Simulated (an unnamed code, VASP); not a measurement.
**GaAs2 in VASP and in the unnamed code**

```xyz
6
Lattice="3.9308 0.0000 0.0000 -1.9654 3.4041 0.0000 0.0000 0.0000 11.4251" Properties=species:S:1:pos:R:3 pbc="T T T"
Ga    0.0000    2.2694    0.9490
Ga    1.9654    1.1347   10.4761
As    1.9654    1.1347    6.3631
As    0.0000    2.2694    5.0621
As    1.9654    1.1347    1.8709
As    0.0000    2.2694    9.5543
```

Alike in both runs: functional PBE; k mesh 12 × 12 × 4; occupations gaussian, width 0.1 eV; no spin polarisation.

The unnamed code relaxed the structure, and its values are those at the end. VASP's run is a single point on that final structure, the one shown.

|  | VASP | unnamed code |
| --- | --- | --- |
| version | VASP 6.6.1 | unnamed code |
| potentials or method | VASP PAW PBE potentials, release 64 (Ga_d, As) | scalar-relativistic, plane waves, PAW |
| plane-wave cutoff (eV) | 520 | 420 |
| valence electrons in the cell | 46 | 86 |

VASP gave:

| Item | Value |
| --- | --- |
| gap on the k mesh at the Fermi level (eV) | none |
| pressure (GPa) | 0.2 |
| rms of the force components (eV/Å) | 0.020 |

Q: Which values does the unnamed code return?

A: gap on the k mesh at the Fermi level (eV): none; pressure (GPa): 0.0; rms of the force components (eV/Å): 0.000.

A gap of «none» marks a metal or a gap that the smearing closes. The functional is the same, so the differences come from potentials, cutoffs and numerics. VASP's potentials hold 46 valence electrons a cell and the unnamed code's 86, so a difference there can come from the potentials and not from the codes.

Run times:

- unnamed code: 193 s of wall time on 1 thread of an Intel Xeon Platinum 8488C (Sapphire Rapids), started by `dft run input.yaml --threads 1 --pin off --max-ram 2560MiB --backend cpu --events-out ev --progress --plain --runs-dir out`.

Each time is that of a single run on a shared host, so it is rough. The unnamed code's time covers its whole relaxation, of 8 steps. The unnamed code was a development build. These times show the scale of the cost.
